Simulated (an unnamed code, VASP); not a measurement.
**LiBe4 in VASP and in the unnamed code**

INCAR

```
PREC = Accurate ; ENCUT = 750
EDIFF = 1E-7 ; ISMEAR = 0
SIGMA = 0.2 ; LREAL = False
LASPH = True ; NELM = 120
ALGO = Normal ; ISIF = 3
LWAVE = False ; LCHARG = False
GGA = PE ; IBRION = 2
NSW = 36 ; EDIFFG = -0.08
GGA_COMPAT = False ; NELMIN = 4
```

The input KPOINTS:

```
regular mesh
0
Gamma
  5 5 5
```

The input POSCAR:

```
LiBe4
1.0
    3.3825402500      0.0000000000      0.0000000000
    0.0000000000      3.3825402500      0.0000000000
    0.0000000000      0.0000000000      3.3825402500
Li Be
1 4
Direct
    0.0000000000      0.0000000000      0.0000000000
    0.0000000000      0.5000000000      0.5000000000
    0.5000000000      0.0000000000      0.5000000000
    0.5000000000      0.5000000000      0.0000000000
    0.5000000000      0.5000000000      0.5000000000
```

Input for the unnamed code:

```yaml
crystal:
  lattice:
    - [3.38254025, 0.0, 0.0]
    - [0.0, 3.38254025, 0.0]
    - [0.0, 0.0, 3.38254025]
  atoms:
    - { symbol: Li, position: [0.0, 0.0, 0.0] }
    - { symbol: Be, position: [0.0, 0.5, 0.5] }
    - { symbol: Be, position: [0.5, 0.0, 0.5] }
    - { symbol: Be, position: [0.5, 0.5, 0.0] }
    - { symbol: Be, position: [0.5, 0.5, 0.5] }
basis:
  ecutwfc: 420
kpoints:
  mp_grid: { grid: [5, 5, 5] }
hamiltonian:
  xc: pbe
scf:
  occupations: { method: gaussian, width: 0.2 }
  lower_state_search: "off"
output:
  forces: true
  stress: true
  eigenvalues: true
relax:
  adjacent_minimum: "off"
  f_tol: 0.08
  max_steps: 16
  cell: { stress_tol: 0.8 }
```

Alike in both runs: task relaxation of cell and atoms; functional PBE; k mesh 5 × 5 × 5; occupations gaussian, width 0.2 eV; no spin polarisation.

```csv
,VASP,unnamed code
version,VASP 6.6.1,unnamed code
potentials or method,"VASP PAW PBE potentials, release 64 (Li_sv, Be), cutoff 750 eV","scalar-relativistic, plane waves, PAW"
valence electrons in the cell,11,11
```

|  | VASP | unnamed code | unnamed code less VASP |
| --- | --- | --- | --- |
| gap on the k mesh at the Fermi level, each at its own relaxed structure (eV) | none | none | - |
| relaxed volume (Å³/atom) | 11.27 | 11.19 | -0.077 |
| relaxed cell length with the largest relative difference (Å) | 3.833 | 3.825 | -0.0087 |

A gap of «none» marks a metal or a gap that the smearing closes.

The k mesh is coarse, so the values compare programs but aren't converged. Noted on VASP's run: the volume moved by over 15 %.

Time and hardware:

- unnamed code: 3.1 s of wall time on 1 thread of an Arm Neoverse V1, started by `dft run input.yaml --threads 1 --pin off --max-ram 2560MiB --backend cpu --events-out ev --progress --plain --runs-dir out`.

Each time is that of a single run on a shared host, so it is rough. The unnamed code's time covers its whole relaxation, of 6 steps. The unnamed code was a development build.
